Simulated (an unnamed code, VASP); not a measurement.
**One calculation of RbCl, two programs**

The input INCAR:

```
SYSTEM = RbCl
PREC = Accurate
ENCUT = 500
EDIFF = 1E-6
ISMEAR = -1
SIGMA = 0.03
LREAL = .FALSE.
LASPH = .TRUE.
NELM = 120
ALGO = Normal
ISIF = 2
LWAVE = .FALSE.
LCHARG = .TRUE.
GGA = PE
LELF = .TRUE.
LVHAR = .TRUE.
NBANDS = 15
GGA_COMPAT = .FALSE.
```

KPOINTS

```
regular mesh
0
G
  6 6 6
  0 0 0
```

File POSCAR:

```
RbCl
1.0
    0.0000000000      3.3170838881      3.3170838881
    3.3170838881      0.0000000000      3.3170838881
    3.3170838881      3.3170838881      0.0000000000
Rb Cl
1 1
Direct
    0.0000000000      0.0000000000      0.0000000000
    0.5000000000      0.5000000000      0.5000000000
```

Input for the unnamed code:

```yaml
crystal:
  lattice:
    - [0.0, 3.3170838881, 3.3170838881]
    - [3.3170838881, 0.0, 3.3170838881]
    - [3.3170838881, 3.3170838881, 0.0]
  atoms:
    - { symbol: Rb, position: [0.0, 0.0, 0.0] }
    - { symbol: Cl, position: [0.5, 0.5, 0.5] }
kpoints:
  mp_grid: { grid: [6, 6, 6] }
scf:
  occupations: { method: fermi_dirac, width: 0.03 }
hamiltonian:
  xc: pbe
  pseudopotentials: { kind: all_electron, lapw: { basis_error: 0.0005 } }
output:
  forces: true
  stress: true
  eigenvalues: true
```

Change from the starting cell: volume scaled by 1.04.

Alike in both runs: task single point; functional PBE; k mesh 6 × 6 × 6; occupations fermi-dirac, width 0.03 eV; no spin polarisation.

|  | VASP | unnamed code |
| --- | --- | --- |
| version | VASP 6.6.1 | unnamed code |
| potentials or method | VASP PAW PBE potentials, release 64 (Rb_sv, Cl), cutoff 500 eV | all-electron LAPW, scalar-relativistic |

|  | VASP | unnamed code | unnamed code less VASP |
| --- | --- | --- | --- |
| gap on the k mesh at the Fermi level (eV) | 4.92 | 4.92 | +0.003 |
| pressure (GPa) | 0.4 | 0.4 | +0.01 |

The unnamed code ran all-electron here, and VASP with PAW potentials.
